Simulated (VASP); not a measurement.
A run of VASP 6.6.1 is set up as follows.

INCAR

```
SYSTEM = Ru2S3
PREC = Accurate ; ENCUT = 520
EDIFF = 1E-7 ; ISMEAR = 0
SIGMA = 0.2 ; LREAL = .FALSE.
LASPH = .TRUE. ; NELM = 80
ALGO = Normal ; ISIF = 2
LWAVE = .FALSE. ; LCHARG = .FALSE.
GGA = PE ; NBANDS = 57
```

The input KPOINTS:

```
Automatic mesh
0
G
  6 4 4
  0 0 0
```

POSCAR

```
Ru2S3
1.0
    1.7819294007     -3.0864080860     -0.0000865110
   -5.3457562187     -3.0863891677      0.0000352470
    0.0001897525     -0.0001864808     -7.4423808400
Ru S
4 6
Direct
    0.5001703103      0.4999680998      0.7018494819
    0.0001150133     -0.0000385329      0.7018970836
    0.4998810854      0.4999496651      0.2980987872
   -0.0001778354     -0.0000323890      0.2981403319
    0.0001352879      0.6666393349      0.8338091742
    0.5001041457      0.1666892096      0.8338036240
   -0.0000996207      0.6666727099      0.1661997893
    0.4998669311      0.1666279278      0.1661866774
    0.5000103220      0.8334337588      0.5000248562
    0.9999943606      0.3334235495      0.4999901944
```

Potentials or basis: VASP PAW PBE potentials, release 64 (Ru_pv, S).

Run with:

```console
$ cat potpaw_PBE.64/Ru_pv/POTCAR potpaw_PBE.64/S/POTCAR > POTCAR
$ mpirun -np 1 vasp_std > vasp.out
```

**Question.** What does it give for the band gap on the k mesh?

**Answer.** Zero (band 46 reaches 8.71 eV, above the bottom of band 47 at 8.25 eV).

**Question.** What does it give for the largest force?

**Answer.** 0.013 eV/Å.

**Question.** Predict the pressure.

**Answer.** -0.1 GPa.

Stress tensor (GPa, compression positive):
```
-0.17  0.00  0.00
 0.00 -0.17  0.00
 0.00  0.00 -0.08
```

Run time: the PBE single point behind this (10 atoms in its input) needed 6.6 min on one MPI rank of Intel Xeon Platinum 8375C (Ice Lake). The host was shared, so the time is rough.
